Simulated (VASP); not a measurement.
# Os (Cmce) in VASP: notebook

Runs on Os. Level: PBE. Tasks: single point.

Everything below comes from runs of VASP 6.6.1. Logs are shortened: lines on timing, memory, paths and dates and some standing lists are left out, and cuts for length are marked.

## (1) The cell of the first run

The structure is orthorhombic, space group Cmce (No. 64). The conventional cell has a = 3.042 Å, b = 9.651 Å, c = 4.026 Å, α = 90.00°, β = 90.00°, γ = 90.00°. Within 2.6 Å of Os (site symmetry m) lie 3 Os at 1.99 to 2.03 Å.

## (2) Single point, PBE

The input, INCAR:

```
PREC     = Accurate       # precision mode
ENCUT    = 520            # plane-wave cutoff, eV
EDIFF    = 1E-6           # SCF threshold, eV
ISMEAR   = 0              # smearing method
SIGMA    = 0.1            # smearing width, eV
LREAL    = False          # projectors in reciprocal space
LASPH    = True           # aspherical terms in the spheres
NELM     = 100            # most SCF steps
ALGO     = Normal         # electronic algorithm
ISIF     = 2              # what is computed and relaxed
LWAVE    = False          # write WAVECAR
LCHARG   = False          # write CHGCAR
GGA      = PE             # functional
NBANDS   = 24             # bands
```

The input, KPOINTS:

```
Automatic mesh
0
Gamma
  6 6 4
```

The input, POSCAR:

```
Os
1.0
    1.5211188047     -4.8253013443      0.0000000000
    1.5211188047      4.8253013443      0.0000000000
    0.0000000000      0.0000000000      4.0256799787
Os
4
Direct
    0.0980000000      0.9020000000      0.9100000000
    0.5980000000      0.4020000000      0.5900000000
    0.9020000000      0.0980000000      0.0900000000
    0.4020000000      0.5980000000      0.4100000000
```

Potentials or basis: VASP PAW PBE potentials, release 64 (Os).

On the command line:

```sh
cat potpaw_PBE.64/Os/POTCAR > POTCAR
mpirun -np 1 vasp_std > vasp.out
```

OUTCAR:

```text
PREC = Accurate
   ENCUT = 520
   EDIFF = 1E-6
   ISMEAR = 0
   LREAL = False
   LASPH = True
   NELM = 100
   ISIF = 2
   GGA = PE

 ion  position               nearest neighbor table
   1  0.098  0.902  0.910-   2 1.99   2 1.99   3 2.03   2 3.13   2 3.13   4 3.15   4 3.15   4 3.15
                             4 3.15   3 3.38   3 3.38
   2  0.598  0.402  0.590-   1 1.99   1 1.99   4 2.03   1 3.13   1 3.13   3 3.15   3 3.15   3 3.15
                             3 3.15   4 3.38   4 3.38
   3  0.902  0.098  0.090-   4 1.99   4 1.99   1 2.03   4 3.13   4 3.13   2 3.15   2 3.15   2 3.15
                             2 3.15   1 3.38   1 3.38
   4  0.402  0.598  0.410-   3 1.99   3 1.99   2 2.03   3 3.13   3 3.13   1 3.15   1 3.15   1 3.15
                             1 3.15   2 3.38   2 3.38

  LATTYP: Found a base centered orthorhombic cell.
 ALAT       =     3.0422376094
 B/A-ratio  =     3.1722054381
 C/A-ratio  =     1.3232628399

  Lattice vectors:

 A1 = (   1.5211188047,  -4.8253013443,   0.0000000000)
 A2 = (   1.5211188047,   4.8253013443,   0.0000000000)
 A3 = (   0.0000000000,   0.0000000000,   4.0256799787)

Analysis of symmetry for initial positions (statically):
=====================================================================
 Subroutine PRICEL returns:
 Original cell was already a primitive cell.

 Routine SETGRP: Setting up the symmetry group for a
 base centered orthorhombic supercell.

 Subroutine GETGRP returns: Found  8 space group operations
 (whereof  4 operations were pure point group operations)
 out of a pool of  8 trial point group operations.

The static configuration has the point symmetry C_2h.
 The point group associated with its full space group is D_2h.

Analysis of symmetry for dynamics (positions and initial velocities):
=====================================================================
 Subroutine PRICEL returns:
 Original cell was already a primitive cell.

 Routine SETGRP: Setting up the symmetry group for a
 base centered orthorhombic supercell.

 Subroutine GETGRP returns: Found  8 space group operations
 (whereof  4 operations were pure point group operations)
 out of a pool of  8 trial point group operations.

The dynamic configuration has the point symmetry C_2h.
 The point group associated with its full space group is D_2h.

 Subroutine INISYM returns: Found  8 space group operations
 (whereof  4 operations are pure point group operations),
 and found     1 'primitive' translations

----------------------------------------------------------------------------------------

                                     Primitive cell

  volume of cell :      59.0958

  direct lattice vectors                    reciprocal lattice vectors
     1.521118805 -4.825301344  0.000000000     0.328705423 -0.103620471  0.000000000
     1.521118805  4.825301344  0.000000000     0.328705423  0.103620471  0.000000000
     0.000000000  0.000000000  4.025679979     0.000000000  0.000000000  0.248405240

  length of vectors
     5.059380939  5.059380939  4.025679979     0.344651211  0.344651211  0.248405240

  position of ions in fractional coordinates (direct lattice)
     0.098000000  0.902000000  0.910000000
     0.598000000  0.402000000  0.590000000
     0.902000000  0.098000000  0.090000000
     0.402000000  0.598000000  0.410000000

  ion indices of the primitive-cell ions
   primitive index   ion index
                 1           1
                 2           2
                 3           3
                 4           4

----------------------------------------------------------------------------------------

 KPOINTS: Automatic mesh

Automatic generation of k-mesh.
 Grid dimensions read from file:
 generate k-points for:    6    6    4

 Generating k-lattice:

  Cartesian coordinates                     Fractional coordinates (reciprocal lattice)
     0.054784237 -0.017270079  0.000000000     0.166666667  0.000000000  0.000000000
     0.054784237  0.017270079  0.000000000     0.000000000  0.166666667  0.000000000
     0.000000000  0.000000000  0.062101310     0.000000000  0.000000000  0.250000000

  Length of vectors
     0.057441868  0.057441868  0.062101310

  Shift w.r.t. Gamma in fractional coordinates (k-lattice)
     0.000000000  0.000000000  0.000000000

 Subroutine IBZKPT returns following result:
 ===========================================

 Found     39 irreducible k-points:

 Following reciprocal coordinates:
            Coordinates               Weight
  0.000000  0.000000  0.000000      1.000000
  0.166667  0.000000  0.000000      4.000000
  0.333333 -0.000000  0.000000      4.000000
  0.500000 -0.000000  0.000000      2.000000
  0.166667  0.166667  0.000000      2.000000
  0.333333  0.166667  0.000000      4.000000
[... 16 lines left out ...]
  0.333333  0.333333  0.250000      4.000000
  0.500000  0.333333  0.250000      8.000000
 [... further k-points ...]
   k-points           NKPTS =     39   k-points in BZ     NKDIM =     39   number of bands    NBANDS=     24
   number of dos      NEDOS =    301   number of ions     NIONS =      4
   total plane-waves  NPLWV =  48000
   dimension x,y,z NGX =    40 NGY =   40 NGZ =   30
   dimension x,y,z NGXF=    80 NGYF=   80 NGZF=   60
   ions per type =               4
   NGX,Y,Z   is equivalent  to a cutoff of  13.14, 13.14, 12.39 a.u.
   NGXF,Y,Z  is equivalent  to a cutoff of  26.29, 26.29, 24.78 a.u.
 SYSTEM =  unknown system
   PREC   = accura    normal or accurate (medium, high low for compatibility)
   ISTART =      0    job   : 0-new  1-cont  2-samecut
   ICHARG =      2    charge: 1-file 2-atom 10-const
   ISPIN  =      1    spin polarized calculation?
   LNONCOLLINEAR =      F non collinear calculations
   LSORBIT =      F    spin-orbit coupling
   LASPH  =      T    aspherical Exc in radial PAW
   ENCUT  =  520.0 eV  38.22 Ry    6.18 a.u.   9.41  9.41  7.49*2*pi/ulx,y,z
   NELM   =    100;   NELMIN=  2; NELMDL= -5     # of ELM steps
   EDIFF  = 0.1E-05   stopping-criterion for ELM
   LREAL  =      F    real-space projection
   EDIFFG = 0.1E-04   stopping-criterion for IOM
   NSW    =      0    number of steps for IOM
   IBRION =     -1    ionic relax: 0-MD 1-quasi-New 2-CG
   NFREE  =      0    steps in history (QN), initial steepest desc. (CG)
   ISIF   =      2    stress and relaxation
   ISYM   =      2    0-nonsym 1-usesym 2-fastsym
   POTIM  = 0.5000    time-step for ionic-motion
   TEBEG  =    0.0;   TEEND  =   0.0 temperature during run
   PSTRESS=    0.0 pullay stress
   NELECT =      32.0000    total number of electrons
   NUPDOWN=      -1.0000    fix difference up-down
   EMIN   =  10.00;   EMAX   =-10.00  energy-range for DOS
   EFERMI =   0.00;   METHOD = LEGACY
   ISMEAR =     0;   SIGMA  =   0.10  broadening in eV -4-tet -1-fermi 0-gaus
   EFERMI_NEDOS =   21; number of points for ismear=-14 and -15
   IALGO  =     38    algorithm
   IMIX   =      4    mixing-type and parameters
     AMIX     =   0.40;   BMIX     =  1.00
     AMIX_MAG =   1.60;   BMIX_MAG =  1.00
  volume/ion in A,a.u.               =      14.77        99.70
  Fermi-wavevector in a.u.,A,eV,Ry     =   1.334359  2.521572 24.225347  1.780513
  Thomas-Fermi vector in A             =   2.463146
   LORBIT       =      0    0 simple, 1 ext, 2 COOP (PROOUT), +10 PAW based schemes
   GGA     = PE    functional components
   LHFCALC =     F    Hartree Fock is set to
   AEXX    =    0.0000 exact exchange contribution
   IVDW    =     0    specifies the selected vdW correction
   LEPSILON=     F    determine dielectric tensor
   LRPA    =     F    only Hartree local field effects (RPA)
 non-spin polarized calculation
 Gauss-broadening in eV      SIGMA  =   0.10
  energy-cutoff  :      520.00
  volume of cell :       59.10
 maximum number of plane-waves:      1620
 NGX is ok and might be reduce to    40

 number of electron      32.0000002 magnetization

 Free energy of the ion-electron system (eV)
  ---------------------------------------------------
  ext. energy  EPLUGINS =         0.00000000
  ---------------------------------------------------
  free energy    TOTEN  =       -23.71114742 eV

  energy without entropy =      -23.70627405  energy(sigma->0) =      -23.70871073

 E-fermi :   9.6587     XC(G=0): -13.2170

 val. band max:        9.5969938607   @ k =   0.3333   0.3333   0.5000
 cond. band min:       9.6735303060   @ k =   0.5000   0.5000   0.5000
 fundamental gap:      0.0765364454
 Fermi energy:         9.6586854027

 k-point     1 :       0.0000    0.0000    0.0000
  band No.  band energies     occupation
      1      -1.2749      2.00000
      2      -0.6554      2.00000
      3       0.2016      2.00000
      4       0.7570      2.00000
      5       1.0437      2.00000
      6       1.5243      2.00000
[... 16 lines left out ...]
     23      15.4798      0.00000
     24      16.6556      0.00000

 k-point     2 :       0.1667    0.0000    0.0000
  band No.  band energies     occupation
      1      -0.7871      2.00000
      2      -0.4922      2.00000
      3       0.5172      2.00000
      4       0.5896      2.00000
      5       1.5075      2.00000
      6       1.5450      2.00000
[... 16 lines left out ...]
     23      14.5525      0.00000
     24      16.9549      0.00000

 k-point     3 :       0.3333   -0.0000    0.0000
  band No.  band energies     occupation
      1      -0.5107      2.00000
      2       0.9441      2.00000
      3       1.0528      2.00000
      4       1.3825      2.00000
      5       1.5197      2.00000
      6       1.8458      2.00000
[... 16 lines left out ...]
     23      14.2965      0.00000
     24      16.1578      0.00000

 k-point     4 :       0.5000   -0.0000    0.0000
  band No.  band energies     occupation
      1       0.2466      2.00000
      2       0.2466      2.00000
      3       1.6660      2.00000
      4       1.6660      2.00000
      5       2.2934      2.00000
      6       2.2934      2.00000
[... 16 lines left out ...]
     23      15.2072      0.00000
     24      15.2072      0.00000

 k-point     5 :       0.1667    0.1667    0.0000
  band No.  band energies     occupation
      1      -0.5235      2.00000
      2       0.9786      2.00000
      3       1.1027      2.00000
      4       1.2929      2.00000
      5       1.3156      2.00000
      6       1.9958      2.00000
[... 16 lines left out ...]
     23      14.8928      0.00000
     24      14.9492      0.00000

 k-point     6 :       0.3333    0.1667    0.0000
  band No.  band energies     occupation
      1       0.1800      2.00000
      2       0.3192      2.00000
      3       1.5702      2.00000
      4       1.8146      2.00000
      5       1.8833      2.00000
      6       2.7816      2.00000
[... 16 lines left out ...]
     23      14.8938      0.00000
     24      16.1331      0.00000
[... 379 lines left out ...]
 k-point    21 :      -0.3333    0.1667    0.2500
  band No.  band energies     occupation
      1      -0.3347      2.00000
      2       0.2587      2.00000
      3       0.6536      2.00000
      4       0.8732      2.00000
      5       1.7349      2.00000
      6       2.2621      2.00000
[... 16 lines left out ...]
     23      13.9727      0.00000
     24      15.4435      0.00000

 k-point    22 :      -0.1667    0.1667    0.2500
  band No.  band energies     occupation
      1      -0.4082      2.00000
      2      -0.2266      2.00000
      3       0.7225      2.00000
      4       1.0106      2.00000
      5       1.5007      2.00000
      6       1.7626      2.00000
[... 16 lines left out ...]
     23      14.2630      0.00000
     24      15.0241      0.00000

 k-point    23 :       0.3333    0.3333    0.2500
  band No.  band energies     occupation
      1      -0.4338      2.00000
      2       0.4658      2.00000
      3       0.9647      2.00000
      4       1.3926      2.00000
      5       2.0740      2.00000
      6       2.7149      2.00000
[... 16 lines left out ...]
     23      13.7094      0.00000
     24      14.3759      0.00000

 k-point    24 :       0.5000    0.3333    0.2500
  band No.  band energies     occupation
      1      -0.3351      2.00000
      2       0.3854      2.00000
      3       0.6014      2.00000
      4       0.8742      2.00000
      5       1.9338      2.00000
      6       2.3093      2.00000
[... 16 lines left out ...]
     23      13.8175      0.00000
     24      14.2566      0.00000

 [... further k-points ...]

------------------------ aborting loop because EDIFF is reached ----------------------------------------

  FORCE on cell =-STRESS in cart. coord.  units (eV):
  Direction    XX          YY          ZZ          XY          YZ          ZX
  --------------------------------------------------------------------------------------
  -------------------------------------------------------------------------------------
  Total       90.5239017     55.0256349     71.1649579      0.0000000     -0.0000000      0.0000000
  in kB     2454.2399862   1491.8282458   1929.3897184      0.0000000     -0.0000000      0.0000000
  external PRESSURE =    1958.4859835 kB  Pullay stress =       0.0000000 kB

 VOLUME and BASIS-vectors are now :
 -----------------------------------------------------------------------------
  energy-cutoff  :      520.00
  volume of cell :       59.10
      direct lattice vectors                 reciprocal lattice vectors
     1.521118805 -4.825301344  0.000000000     0.328705423 -0.103620471  0.000000000
     1.521118805  4.825301344  0.000000000     0.328705423  0.103620471  0.000000000
     0.000000000  0.000000000  4.025679979     0.000000000  0.000000000  0.248405240

 POSITION                                       TOTAL-FORCE (eV/Angst)
 -----------------------------------------------------------------------------------
      1.52112      3.87954      3.66337         0.000000    -15.732176     16.656595
      1.52112     -0.94576      2.37515         0.000000    -15.732176    -16.656595
      1.52112     -3.87954      0.36231         0.000000     15.732176    -16.656595
      1.52112      0.94576      1.65053         0.000000     15.732176     16.656595
 -----------------------------------------------------------------------------------
    total drift:                                0.000000      0.000000      0.000000

  FREE ENERGIE OF THE ION-ELECTRON SYSTEM (eV)
  ---------------------------------------------------
  free  energy   TOTEN  =       -23.7111474187 eV

  energy  without entropy=      -23.7062740467  energy(sigma->0) =      -23.70871073
```

It took 37 s on 1 thread of AMD EPYC 9R45 (Zen 5), shared host; peak memory 0.19 GiB.

What came out:

```
Free energy            : -23.7111 eV
Pressure               : 195.8 GPa
Largest force          : 22.912 eV/Å
Band gap on the k mesh : zero (bands 16 and 17 overlap by 1.67 eV)
```

Forces on the atoms (eV/Å):
```
Os    0.000 -15.732  16.657
Os    0.000 -15.732 -16.657
Os    0.000  15.732 -16.657
Os    0.000  15.732  16.657
```

Caveat: the k points lie up to 0.39 Å⁻¹ apart, too coarse for converged energies and pressures of a metal; atoms lie so close that the PAW spheres overlap strongly, which falsifies energies and pressures; spin-orbit coupling is left out, which moves the levels of the heavy elements; forces of over 1 eV/Å act on the atoms, so gaps and moduli don't describe the material at rest.

(Part 1 of 2 ends here.)

The gap in the log of VASP goes by the Fermi energy; the results here count the filled bands.